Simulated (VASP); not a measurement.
Write the native input for VASP 6.6.1 that does the following.

```yaml
Task: single point
Functional: PBE
Dispersion: D3(BJ)
Potentials_or_basis: VASP PAW PBE potentials, release 64 (Ge_d, Sn_d, H)
Cutoff: 410 eV
k_mesh: 6 × 6 × 1
Occupations: gaussian, width 0.05 eV
Spin: collinear spin
Starting_moments: "[0.0, 0.0, 1.0] μB"
Dipole_correction: yes
Further_INCAR_settings: ALGO = Normal; EDIFF = 1e-06; NBANDS = 26; NELMDL = -8
```

The structure of SnGeH lies in POSCAR:

```
SnGeH
1.0
    4.3384064002      0.0000000000      0.0000000000
   -2.1692032001      3.7571701546      0.0000000000
    0.0000000000      0.0000000000     18.1770937328
Ge Sn H
1 1 1
Direct
    0.3333333333      0.6666666667      0.2628084447
    0.6666666667      0.3333333333      0.2200571807
    0.3333333333      1.5555555556      0.4498570483
```

One way to write it, as run:

INCAR

```
ALGO = Normal ; DIPOL = 0.5 0.5 0.311
EDIFF = 1E-6 ; ENCUT = 410
GGA = PE ; GGA_COMPAT = False
IDIPOL = 3 ; ISIF = 2
ISMEAR = 0 ; ISPIN = 2
IVDW = 12 ; LASPH = True
LCHARG = False ; LDIPOL = True
LORBIT = 11 ; LREAL = False
LWAVE = False ; MAGMOM = 0 0 1
NBANDS = 26 ; NELM = 200
NELMDL = -8 ; PREC = Accurate
SIGMA = 0.05
```

KPOINTS

```
k-points
0
Gamma
  6 6 1
```

Potentials or basis: VASP PAW PBE potentials, release 64 (Ge_d, Sn_d, H).

The run is started by

```bash
$ cat potpaw_PBE.64/Ge_d/POTCAR potpaw_PBE.64/Sn_d/POTCAR potpaw_PBE.64/H/POTCAR > POTCAR
$ mpirun -np 1 vasp_std > vasp.out
```

It gave:

* Largest force: 0.066 eV/Å
* Band gap on the k mesh: 0.07 eV
* Net moment: 1.00 μB per cell
* Site moments: Ge -0.01; Sn +0.02; H +0.38 μB
* Valence electrons inside the program's atomic spheres: Ge 12.29; Sn 12.28; H 0.38
* Dispersion energy per atom: -0.115 eV

Caveat: spin-orbit coupling is left out, which moves the levels of the heavy elements.

Run time: 10 min on 1 thread of AMD EPYC 9755 128-Core Processor, on a shared host, peak memory 0.47 GiB.
